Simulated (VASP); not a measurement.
Runs of VASP 6.6.1 on ZrC. The structure is cubic, space group Fm-3m (No. 225). Conventional cell: a = 4.730 Å, b = 4.730 Å, c = 4.730 Å, α = 90.00°, β = 90.00°, γ = 90.00°. Within 3.1 Å of Zr (site symmetry m-3m) lie 6 C at 2.37 Å. Within 3.1 Å of C (site symmetry m-3m) lie 6 Zr at 2.37 Å. 

```tsv
level	k mesh	cutoff (eV)	smearing	grid for exact exchange (PRECFOCK)	share of exact exchange	gap on the mesh (eV)	pressure (GPa)
RPBE	10 × 10 × 10	600	gaussian 0.05 eV	-	-	none	0.4
r2SCAN	6 × 6 × 6	660	fermi-dirac 0.05 eV	-	-	none	-2.5
r2SCAN-based global hybrid with 15 % exact exchange	6 × 6 × 6	580	fermi-dirac 0.05 eV	Normal	0.15	none	(a)
r2SCAN-based global hybrid with 10 % exact exchange	6 × 6 × 6	580	fermi-dirac 0.05 eV	Normal	0.1	none	-3.6
```

Alike in all rows: potentials or basis VASP PAW PBE potentials, release 64 (Zr_sv, C); no spin polarisation; cell as given.

**Question.** Fill in the values left out.

**Answer.** (a) -4.1.

Caveats: some runs use coarse meshes; the PAW data sets were made with another functional, which shifts forces and pressure a little.

A k mesh can miss the band edges, and the runs leave out spin-orbit coupling on Zr.

A gap of «none» marks levels without a gap at the run's occupations.

Run times: 4 timed runs behind this (inputs of 2 atoms) took 22 s to 40 min of wall time each, on one MPI rank of AMD EPYC 7R13 (Zen 3) or virtual AMD Turin. Of these: RPBE single point, 22 s; r2SCAN single point, 81 s. Launch command: `mpirun -np 1 vasp_std > vasp.out`. The times give a sense of scale, and aren't a controlled comparison. The hosts were shared with other jobs, which can slow a run.
